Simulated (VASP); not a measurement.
# Mg4Au (P2/m) in VASP: single point with PBE

Aim: the single point of Mg4Au with PBE.

Everything below comes from runs of VASP 6.6.1. Logs are shortened: lines on timing, memory, paths and dates and some standing lists are left out, and cuts for length are marked.

## 1. The cell of the first run

Symmetry: P2/m, No. 10, monoclinic system. The conventional cell has a = 4.558 Å, b = 4.605 Å, c = 5.854 Å, α = 90.00°, β = 112.28°, γ = 90.00°. Mg (site symmetry m) has 2 Au at 2.77 Å and 9 Mg at 3.08 to 3.27 Å within 3.7 Å. Within 3.6 Å of Mg (site symmetry m) lie 2 Au at 2.76 to 2.78 Å and 9 Mg at 3.15 to 3.26 Å. Au (site symmetry 2/m) has 8 Mg at 2.76 to 2.78 Å within 3.6 Å.

## 2. Single point, PBE

INCAR

```
PREC = Accurate ; ENCUT = 600
EDIFF = 1E-6 ; ISMEAR = 0
SIGMA = 0.1 ; LREAL = F
LASPH = T ; NELM = 120
ALGO = Normal ; ISIF = 2
LWAVE = F ; LCHARG = T
GGA = PE ; LELF = T
LVHAR = T ; NBANDS = 18
GGA_COMPAT = F
```

KPOINTS

```
regular mesh
0
Gamma
  4 4 4
```

POSCAR

```
Mg4Au
1.0
    4.5578689588      0.0000000000      0.0000000000
    0.0000000000      4.6049129354      0.0000000000
   -2.2195250442      0.0000000000      5.4165215532
Mg Au
4 1
Direct
    0.6445479158      0.5000000000      0.7844839101
    0.1444348697      0.0000000000      0.7905728139
    0.8555651303      0.0000000000      0.2094271861
    0.3554520842      0.5000000000      0.2155160899
    0.5000000000      0.0000000000      0.5000000000
```

Potentials or basis: VASP PAW PBE potentials, release 64 (Mg, Au).

On the command line:

```console
cat potpaw_PBE.64/Mg/POTCAR potpaw_PBE.64/Au/POTCAR > POTCAR
mpirun -np 1 vasp_std > vasp.out
```

OUTCAR:

```text
PREC = Accurate
   ENCUT = 600
   EDIFF = 1E-6
   ISMEAR = 0
   LREAL = F
   LASPH = T
   NELM = 120
   ISIF = 2
   GGA = PE

 ion  position               nearest neighbor table
   1  0.645  0.500  0.784-   5 2.77   5 2.77   4 3.08   2 3.23   2 3.23   2 3.25   2 3.25   3 3.26
                             3 3.26   4 3.26   4 3.27
   2  0.144  0.000  0.791-   5 2.76   5 2.78   3 3.15   3 3.19   1 3.23   1 3.23   3 3.24   1 3.25
                             1 3.25   4 3.26   4 3.26
   3  0.856  0.000  0.209-   5 2.76   5 2.78   2 3.15   2 3.19   4 3.23   4 3.23   2 3.24   4 3.25
                             4 3.25   1 3.26   1 3.26
   4  0.355  0.500  0.216-   5 2.77   5 2.77   1 3.08   3 3.23   3 3.23   3 3.25   3 3.25   2 3.26
                             2 3.26   1 3.26   1 3.27
   5  0.500  0.000  0.500-   2 2.76   3 2.76   1 2.77   4 2.77   1 2.77   4 2.77   2 2.78   3 2.78

  LATTYP: Found a simple monoclinic cell.
 ALAT       =     4.5578689588
 B/A-ratio  =     1.0103214851
 C/A-ratio  =     1.2842912251
 COS(beta)  =    -0.3791706384

  Lattice vectors:

 A1 = (   4.5578689588,   0.0000000000,   0.0000000000)
 A2 = (   0.0000000000,   4.6049129354,   0.0000000000)
 A3 = (  -2.2195250442,   0.0000000000,   5.4165215532)

Analysis of symmetry for initial positions (statically):
=====================================================================
 Subroutine PRICEL returns:
 Original cell was already a primitive cell.

 Routine SETGRP: Setting up the symmetry group for a
 simple monoclinic supercell.

 Subroutine GETGRP returns: Found  4 space group operations
 (whereof  4 operations were pure point group operations)
 out of a pool of  4 trial point group operations.

The static configuration has the point symmetry C_2h.

Analysis of symmetry for dynamics (positions and initial velocities):
=====================================================================
 Subroutine PRICEL returns:
 Original cell was already a primitive cell.

 Routine SETGRP: Setting up the symmetry group for a
 simple monoclinic supercell.

 Subroutine GETGRP returns: Found  4 space group operations
 (whereof  4 operations were pure point group operations)
 out of a pool of  4 trial point group operations.

The dynamic configuration has the point symmetry C_2h.

 Subroutine INISYM returns: Found  4 space group operations
 (whereof  4 operations are pure point group operations),
 and found     1 'primitive' translations

----------------------------------------------------------------------------------------

                                     Primitive cell

  volume of cell :     113.6851

  direct lattice vectors                    reciprocal lattice vectors
     4.557868959  0.000000000  0.000000000     0.219400779  0.000000000  0.089903736
     0.000000000  4.604912935  0.000000000     0.000000000  0.217159372  0.000000000
    -2.219525044  0.000000000  5.416521553     0.000000000  0.000000000  0.184620331

  length of vectors
     4.557868959  4.604912935  5.853631109     0.237106271  0.217159372  0.184620331

  position of ions in fractional coordinates (direct lattice)
     0.644547916  0.500000000  0.784483910
     0.144434870  0.000000000  0.790572814
     0.855565130  0.000000000  0.209427186
     0.355452084  0.500000000  0.215516090
     0.500000000  0.000000000  0.500000000

  ion indices of the primitive-cell ions
   primitive index   ion index
                 1           1
                 2           2
                 3           3
                 4           4
                 5           5

----------------------------------------------------------------------------------------

 KPOINTS: regular mesh

Automatic generation of k-mesh.
 Grid dimensions read from file:
 generate k-points for:    4    4    4

 Generating k-lattice:

  Cartesian coordinates                     Fractional coordinates (reciprocal lattice)
     0.054850195  0.000000000  0.022475934     0.250000000  0.000000000 -0.000000000
     0.000000000  0.054289843  0.000000000     0.000000000  0.250000000  0.000000000
     0.000000000  0.000000000  0.046155083     0.000000000  0.000000000  0.250000000

  Length of vectors
     0.059276568  0.054289843  0.046155083

  Shift w.r.t. Gamma in fractional coordinates (k-lattice)
     0.000000000  0.000000000  0.000000000

 Subroutine IBZKPT returns following result:
 ===========================================

 Found     30 irreducible k-points:

 Following reciprocal coordinates:
            Coordinates               Weight
  0.000000  0.000000  0.000000      1.000000
  0.250000  0.000000  0.000000      2.000000
  0.500000  0.000000  0.000000      1.000000
  0.000000  0.250000  0.000000      2.000000
  0.250000  0.250000  0.000000      4.000000
  0.500000  0.250000  0.000000      2.000000
[... 16 lines left out ...]
  0.250000  0.000000  0.500000      2.000000
  0.500000  0.000000  0.500000      1.000000
 [... further k-points ...]
   k-points           NKPTS =     30   k-points in BZ     NKDIM =     30   number of bands    NBANDS=     18
   number of dos      NEDOS =    301   number of ions     NIONS =      5
   total plane-waves  NPLWV =  69120
   dimension x,y,z NGX =    36 NGY =   40 NGZ =   48
   dimension x,y,z NGXF=    72 NGYF=   80 NGZF=   96
   ions per type =               4   1
   NGX,Y,Z   is equivalent  to a cutoff of  13.13, 14.44, 13.63 a.u.
   NGXF,Y,Z  is equivalent  to a cutoff of  26.26, 28.88, 27.26 a.u.
 SYSTEM =  unknown system
   PREC   = accura    normal or accurate (medium, high low for compatibility)
   ISTART =      0    job   : 0-new  1-cont  2-samecut
   ICHARG =      2    charge: 1-file 2-atom 10-const
   ISPIN  =      1    spin polarized calculation?
   LNONCOLLINEAR =      F non collinear calculations
   LSORBIT =      F    spin-orbit coupling
   LASPH  =      T    aspherical Exc in radial PAW
   ENCUT  =  600.0 eV  44.10 Ry    6.64 a.u.   9.10  9.20 11.69*2*pi/ulx,y,z
   NELM   =    120;   NELMIN=  2; NELMDL= -5     # of ELM steps
   EDIFF  = 0.1E-05   stopping-criterion for ELM
   LREAL  =      F    real-space projection
   EDIFFG = 0.1E-04   stopping-criterion for IOM
   NSW    =      0    number of steps for IOM
   IBRION =     -1    ionic relax: 0-MD 1-quasi-New 2-CG
   NFREE  =      0    steps in history (QN), initial steepest desc. (CG)
   ISIF   =      2    stress and relaxation
   ISYM   =      2    0-nonsym 1-usesym 2-fastsym
   POTIM  = 0.5000    time-step for ionic-motion
   TEBEG  =    0.0;   TEEND  =   0.0 temperature during run
   PSTRESS=    0.0 pullay stress
   NELECT =      19.0000    total number of electrons
   NUPDOWN=      -1.0000    fix difference up-down
   EMIN   =  10.00;   EMAX   =-10.00  energy-range for DOS
   EFERMI =   0.00;   METHOD = LEGACY
   ISMEAR =     0;   SIGMA  =   0.10  broadening in eV -4-tet -1-fermi 0-gaus
   EFERMI_NEDOS =   21; number of points for ismear=-14 and -15
   IALGO  =     38    algorithm
   IMIX   =      4    mixing-type and parameters
     AMIX     =   0.40;   BMIX     =  1.00
     AMIX_MAG =   1.60;   BMIX_MAG =  1.00
  volume/ion in A,a.u.               =      22.74       153.44
  Fermi-wavevector in a.u.,A,eV,Ry     =   0.901761  1.704081 11.063889  0.813173
  Thomas-Fermi vector in A             =   2.024882
   LORBIT       =      0    0 simple, 1 ext, 2 COOP (PROOUT), +10 PAW based schemes
   GGA     = PE    functional components
   LHFCALC =     F    Hartree Fock is set to
   AEXX    =    0.0000 exact exchange contribution
   IVDW    =     0    specifies the selected vdW correction
   LEPSILON=     F    determine dielectric tensor
   LRPA    =     F    only Hartree local field effects (RPA)
 non-spin polarized calculation
 Gauss-broadening in eV      SIGMA  =   0.10
  energy-cutoff  :      600.00
  volume of cell :      113.69
 maximum number of plane-waves:      3822
   NGX = 19   NGY = 19   NGZ = 23

 number of electron      19.0000000 magnetization

 Free energy of the ion-electron system (eV)
  ---------------------------------------------------
  ext. energy  EPLUGINS =         0.00000000
  ---------------------------------------------------
  free energy    TOTEN  =       -10.58793540 eV

  energy without entropy =      -10.57730682  energy(sigma->0) =      -10.58262111

 E-fermi :   3.3364     XC(G=0):  -8.9124

 val. band max:        3.3121534089   @ k =   0.2500   0.5000   0.5000
 cond. band min:       3.3442619002   @ k =   0.5000   0.5000   0.0000
 fundamental gap:      0.0321084914
 Fermi energy:         3.3364073448

 k-point     1 :       0.0000    0.0000    0.0000
  band No.  band energies     occupation
      1      -4.0256      2.00000
      2      -1.9602      2.00000
      3      -1.6534      2.00000
      4      -1.6249      2.00000
      5      -1.5648      2.00000
      6      -1.2436      2.00000
[... 10 lines left out ...]
     17       9.1913      0.00000
     18      10.0149      0.00000

 k-point     2 :       0.2500    0.0000    0.0000
  band No.  band energies     occupation
      1      -3.5239      2.00000
      2      -1.8743      2.00000
      3      -1.7521      2.00000
      4      -1.5663      2.00000
      5      -1.5121      2.00000
      6      -1.3109      2.00000
[... 10 lines left out ...]
     17       9.0325      0.00000
     18       9.8264      0.00000

 k-point     3 :       0.5000    0.0000    0.0000
  band No.  band energies     occupation
      1      -2.6880      2.00000
      2      -1.8964      2.00000
      3      -1.5678      2.00000
      4      -1.5386      2.00000
      5      -1.3733      2.00000
      6      -1.2218      2.00000
[... 10 lines left out ...]
     17       8.8647      0.00000
     18       9.2123      0.00000

 k-point     4 :       0.0000    0.2500    0.0000
  band No.  band energies     occupation
      1      -3.6177      2.00000
      2      -1.8743      2.00000
      3      -1.6619      2.00000
      4      -1.6134      2.00000
      5      -1.5617      2.00000
      6      -1.3021      2.00000
[... 375 lines left out ...]
      4      -1.6147      2.00000
      5      -1.5691      2.00000
      6      -1.3832      2.00000
[... 10 lines left out ...]
     17       9.3027      0.00000
     18       9.5604      0.00000

 k-point    23 :       0.2500    0.0000    0.5000
  band No.  band energies     occupation
      1      -2.9691      2.00000
      2      -1.9453      2.00000
      3      -1.8210      2.00000
      4      -1.5918      2.00000
      5      -1.4527      2.00000
      6      -1.3123      2.00000
[... 10 lines left out ...]
     17       8.3254      0.00000
     18       8.5059      0.00000

 k-point    24 :       0.5000    0.0000    0.5000
  band No.  band energies     occupation
      1      -2.6731      2.00000
      2      -1.8947      2.00000
      3      -1.5692      2.00000
      4      -1.5443      2.00000
      5      -1.3731      2.00000
      6      -1.2221      2.00000
[... 10 lines left out ...]
     17       8.7843      0.00000
     18       9.1035      0.00000

 [... further k-points ...]
[... 5 lines left out ...]
  --------------------------------------------------------------------------------------
  -------------------------------------------------------------------------------------
  Total        0.0839997     -0.1339631     -0.1527169      0.0000000      0.0000000     -0.1183887
  in kB        1.1838171     -1.8879570     -2.1522567      0.0000000      0.0000000     -1.6684645
  external PRESSURE =      -0.9521322 kB  Pullay stress =       0.0000000 kB

 VOLUME and BASIS-vectors are now :
 -----------------------------------------------------------------------------
  energy-cutoff  :      600.00
  volume of cell :      113.69
      direct lattice vectors                 reciprocal lattice vectors
     4.557868959  0.000000000  0.000000000     0.219400779  0.000000000  0.089903736
     0.000000000  4.604912935  0.000000000     0.000000000  0.217159372  0.000000000
    -2.219525044  0.000000000  5.416521553     0.000000000  0.000000000  0.184620331

 POSITION                                       TOTAL-FORCE (eV/Angst)
 -----------------------------------------------------------------------------------
      1.19658      2.30246      4.24917         0.000515     -0.000000     -0.019442
     -1.09638      0.00000      4.28215        -0.003667      0.000000     -0.017136
      3.43472      0.00000      1.13437         0.003667     -0.000000      0.017136
      1.14176      2.30246      1.16735        -0.000515     -0.000000      0.019442
      1.16917      0.00000      2.70826        -0.000000     -0.000000      0.000000
 -----------------------------------------------------------------------------------
    total drift:                               -0.000000      0.000000      0.000000

  FREE ENERGIE OF THE ION-ELECTRON SYSTEM (eV)
  ---------------------------------------------------
  free  energy   TOTEN  =       -10.5879354013 eV

  energy  without entropy=      -10.5773068229  energy(sigma->0) =      -10.58262111
```

It took 90 s on 1 thread of Intel Xeon 8481C, shared host; peak memory 0.29 GiB.

What came out:

* Free energy: -10.5879 eV
* Pressure: -0.1 GPa
* Largest force: 0.019 eV/Å
* Band gap on the k mesh: zero (an odd number of electrons rules out a gap without spin polarisation)

Forces on the atoms (eV/Å):
```
Mg   0.001  0.000 -0.019
Mg  -0.004  0.000 -0.017
Mg   0.004  0.000  0.017
Mg  -0.001  0.000  0.019
Au   0.000  0.000  0.000
```

Caveat: the k points lie up to 0.37 Å⁻¹ apart, too coarse for converged energies and pressures of a metal; spin-orbit coupling is left out, which moves the levels of the heavy elements.

The gap in the log of VASP goes by the Fermi energy; the results here count the filled bands.